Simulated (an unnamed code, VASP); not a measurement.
## Sc3NbO2: VASP beside the unnamed code

```
Sc Nb O
1.0
     4.21340    0.00000    0.00000
    -2.10670    3.64891    0.00000
     0.00000    0.00000    6.65380
Sc Nb O
3 1 2
Direct
  0.66667 0.33333 0.35094
  0.33333 0.66667 0.64906
  0.00000 0.00000 0.50000
  0.00000 0.00000 0.00000
  0.66667 0.33333 0.75259
  0.33333 0.66667 0.24741
```

Change from the starting cell: species swapped into the Li3YBi2 type (P-3m1, No. 164).

Alike in both runs: task single point; functional PBE; k mesh 6 × 6 × 4; occupations gaussian, width 0.1 eV; no spin polarisation.

|  | VASP | unnamed code |
| --- | --- | --- |
| version | VASP 6.6.1 | unnamed code |
| potentials or method | VASP PAW PBE potentials, release 64 (Sc_sv, Nb_sv, O) | scalar-relativistic, plane waves, PAW |
| plane-wave cutoff (eV) | 600 | 420 |
| valence electrons in the cell | 58 | 58 |

```tsv
	VASP	unnamed code	unnamed code less VASP
gap on the k mesh at the Fermi level (eV)	none	none	-
pressure (GPa)	-6.1	-6.2	-0.13
traceless stress, the component that is largest in VASP (GPa)	-8.09	-8.01	+0.077
rms of the force components (eV/Å)	1.138	1.133	-0.0056
```

Atom by atom the forces differ by 0.011 eV/Å (rms over components). A gap of «none» marks a metal or a gap that the smearing closes. The functional is the same, so the differences come from potentials, cutoffs and numerics.

Run times:

- unnamed code: 4.8 s of wall time on 1 thread of an Intel Xeon at 2.7 GHz, started by `dft run input.yaml --threads 1 --pin off --max-ram 2560MiB --backend cpu --events-out ev --progress --plain --runs-dir out`.

Each run was timed once on a shared host, so it is rough. A run may also have computed things that aren't shown. The unnamed code was a development build. These times show the scale of the cost.
